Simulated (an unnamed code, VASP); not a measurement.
## One calculation of BiOs3, two programs

INCAR

```
  PREC = Accurate
  ENCUT = 600
  EDIFF = 1E-6
  ISMEAR = 0
  SIGMA = 0.1
  LREAL = False
  LASPH = True
  NELM = 60
  ALGO = Normal
  ISIF = 3
  LWAVE = False
  LCHARG = False
  GGA = PE
  IBRION = 2
  NSW = 90
  EDIFFG = -0.04
```

The input KPOINTS:

```
regular mesh
0
Gamma
  6 6 6
```

File POSCAR:

```
BiOs3
1.0
   -1.9955085089      1.9955085089      4.4574995264
    1.9955085089     -1.9955085089      4.4574995264
    1.9955085089      1.9955085089     -4.4574995264
Bi Os
1 3
Direct
    0.0000000000      0.0000000000      0.0000000000
    0.5000000000      0.5000000000      0.0000000000
    0.2500000000      0.7500000000      0.5000000000
    0.7500000000      0.2500000000      0.5000000000
```

Input for the unnamed code:

```yaml
crystal:
  lattice:
    - [-1.9955085089, 1.9955085089, 4.4574995264]
    - [1.9955085089, -1.9955085089, 4.4574995264]
    - [1.9955085089, 1.9955085089, -4.4574995264]
  atoms:
    - { symbol: Bi, position: [0.0, 0.0, 0.0] }
    - { symbol: Os, position: [0.5, 0.5, 0.0] }
    - { symbol: Os, position: [0.25, 0.75, 0.5] }
    - { symbol: Os, position: [0.75, 0.25, 0.5] }
basis:
  ecutwfc: 420
kpoints:
  mp_grid: { grid: [6, 6, 6] }
hamiltonian:
  xc: pbe
scf:
  occupations: { method: gaussian, width: 0.1 }
  lower_state_search: "off"
output:
  forces: true
  stress: true
  eigenvalues: true
relax:
  adjacent_minimum: "off"
  f_tol: 0.04
  max_steps: 70
  cell: { stress_tol: 0.4 }
```

Alike in both runs: task relaxation of cell and atoms; functional PBE; k mesh 6 × 6 × 6; occupations gaussian, width 0.1 eV; no spin polarisation.

|  | VASP | unnamed code |
| --- | --- | --- |
| version | VASP 6.6.1 | unnamed code |
| potentials or method | VASP PAW PBE potentials, release 64 (Bi_d, Os) | scalar-relativistic, plane waves, PAW |
| plane-wave cutoff (eV) | 600 | 420 |
| valence electrons in the cell | 39 | 63 |

```tsv
	VASP	unnamed code	unnamed code less VASP
gap on the k mesh at the Fermi level, each at its own relaxed structure (eV)	none	none	-
relaxed volume (Å³/atom)	16.52	16.50	-0.020
relaxed length of the cell vector where the two differ most in proportion (Å)	4.887	4.885	-0.0019
```

A gap of «none» marks a metal or a gap that the smearing closes. VASP's potentials hold 39 valence electrons a cell and the unnamed code's 63, so a difference there can come from the potentials and not from the codes.

The k mesh is coarse, so the values compare programs but aren't converged. Spin-orbit coupling is off throughout.

Cost of the runs:

- unnamed code: 8.3 s of wall time on 1 thread of an AMD EPYC 9B45 (Zen 5), started by `dft run input.yaml --threads 1 --pin off --max-ram 2560MiB --backend cpu --events-out ev --progress --plain --runs-dir out`.

Each run was timed once on a shared host, so it is rough. The unnamed code's time covers its whole relaxation, of 6 steps. The unnamed code was a development build. These times show the scale of the cost.
